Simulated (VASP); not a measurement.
Here is a VASP 6.6.1 calculation.

Contents of INCAR:

```
SYSTEM = Ni
  PREC = Accurate
  ENCUT = 520
  EDIFF = 1E-8
  ISMEAR = 0
  SIGMA = 0.05
  LREAL = .False.
  LASPH = .True.
  NELM = 150
  ALGO = Fast
  ISIF = 2
  LWAVE = .False.
  LCHARG = .False.
  ISPIN = 2
  MAGMOM = 0.72
  LORBIT = 11
  LMAXMIX = 4
  GGA = CA
  LEFG = .True.
  NBANDS = 15
```

Contents of KPOINTS:

```
Automatic mesh
0
Gamma
  22 22 22
  0 0 0
```

Contents of POSCAR:

```
Ni
1.0
    0.0000000000      1.7619350000      1.7619350000
    1.7619350000      0.0000000000      1.7619350000
    1.7619350000      1.7619350000      0.0000000000
Ni
1
Direct
    0.0000000000      0.0000000000      0.0000000000
```

Potentials or basis: VASP PAW LDA potentials, release 64 (Ni).

Run with:

```sh
$ cat potpaw_LDA.64/Ni/POTCAR > POTCAR
$ mpirun -np 1 vasp_std > vasp.out
```

Problem. Estimate the pressure.

Solution. -17.6 GPa.

Problem. What does it give for the site moments?

Solution. Ni +0.64 μB.

Problem. Estimate the net moment.

Solution. 0.63 μB per cell.

Caveat: the cell stands under tension.

The VASP run behind this took 60 s of wall time on one MPI rank of Intel Xeon 6975P-C (Granite Rapids). The host was shared with other jobs, which can slow a run.
